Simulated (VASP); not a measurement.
A run of VASP 6.6.1 is set up as follows.

Contents of INCAR:

```
SYSTEM = SiO2
ALGO = Normal ; EDIFF = 1E-6
ENCUT = 520 ; ISIF = 2
ISMEAR = 0 ; LASPH = .True.
LCHARG = .True. ; LELF = .True.
LREAL = .False. ; LVHAR = .True.
LWAVE = .False. ; NBANDS = 44
NELM = 60 ; PREC = Accurate
SIGMA = 0.02
```

The input KPOINTS:

```
k-points
0
Gamma
  6 6 6
  0 0 0
```

POSCAR

```
SiO2
1.0
   -4.4553296906      4.4553296906      2.6073622167
    4.4553296906     -4.4553296906      2.6073622167
    4.2906589957      4.6200003855     -2.5109931087
Si O
4 8
Direct
    0.1733113728      0.1846321813      0.3537794962
    0.8285957566      0.1823297914      0.0113202768
    0.1714042434      0.8176702086     -0.0113202768
    0.8266886272      0.8153678187      0.6462205038
    0.5000000000      0.5000000000      0.5000000000
    0.0000000000      0.5000000000      0.0000000000
    0.5000000000      0.0000000000      0.0000000000
    0.0000000000      0.0000000000      0.5000000000
    0.0013427938      0.2320209461      0.2306165881
    0.8123909016     -0.0020859541      0.8144921145
    0.1876090984      0.0020859541      0.1855078855
   -0.0013427938      0.7679790539      0.7693834119
```

Potentials or basis: VASP PAW LDA potentials, release 64 (Si, O).

Run with:

```bash
$ cat potpaw_LDA.64/Si/POTCAR potpaw_LDA.64/O/POTCAR > POTCAR
$ mpirun -np 1 vasp_std > vasp.out
```

Task: What does it give for the pressure?

Result: -0.6 GPa.

Task: What does it give for the band gap on the k mesh?

Result: 5.32 eV (least direct gap 5.33 eV).

Task: What does it give for the largest force?

Result: 0.029 eV/Å.

Stress tensor (GPa, compression positive):
```
-0.13 -0.01 -0.49
-0.01 -1.08 -0.54
-0.49 -0.54 -0.49
```

A k mesh can miss the band edges.

The LDA single point behind this (12 atoms in its input) took 42 min of wall time on one MPI rank of virtual AMD Turin. The host was shared, so the time is rough.
